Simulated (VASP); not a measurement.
Write the native input for VASP 6.6.1 that does the following.

| Quantity | Value |
| --- | --- |
| Task | single point |
| Functional | PBE |
| Potentials or basis | VASP PAW PBE potentials, release 64 (In_d, As) |
| Cutoff | 520 eV |
| k mesh | 6 × 4 × 1 |
| Occupations | fermi-dirac, width 0.02 eV |
| Spin | no spin polarisation |
| Dipole correction | yes |
| Further INCAR settings | ALGO = Normal; EDIFF = 1e-06; NBANDS = 26 |

The structure of InAs lies in POSCAR:

```
InAs
1.0
    4.3748353789      0.0000000000      0.0000000000
    0.0000000000      6.1869515260      0.0000000000
    0.0000000000      0.0000000000     18.1874000000
In As
2 2
Direct
    0.0000000000      0.8387170709      0.4819328601
    0.5000000000      0.3385235160      0.5180351692
    0.5000000000      0.6613783878      0.4245757690
    0.0000000000      0.1613810253      0.5754562016
```

One way to write it, as run:

INCAR

```
PREC = Accurate ; ENCUT = 520
EDIFF = 1E-6 ; ISMEAR = -1
SIGMA = 0.02 ; LREAL = False
LASPH = True ; NELM = 60
ALGO = Normal ; ISIF = 2
LWAVE = False ; LCHARG = True
LDIPOL = True ; IDIPOL = 3
DIPOL = 0.5 0.5 0.500 ; GGA = PE
LELF = True ; LVHAR = True
LVACPOTAV = True ; NBANDS = 26
```

KPOINTS

```
Automatic mesh
0
Gamma
  6 4 1
```

Potentials or basis: VASP PAW PBE potentials, release 64 (In_d, As).

Launch:

```console
$ cat potpaw_PBE.64/In_d/POTCAR potpaw_PBE.64/As/POTCAR > POTCAR
$ mpirun -np 1 vasp_std > vasp.out
```

Results of the run:

```yaml
Largest_force: 0.010 eV/Å
Band_gap_on_the_k_mesh: 1.53 eV
```

Caveat: spin-orbit coupling is left out, which moves the levels of the heavy elements.

Wall time 2.6 min on 1 thread of Intel(R) Xeon(R) Platinum 8488C (Sapphire Rapids), on a shared host, peak memory 0.59 GiB.
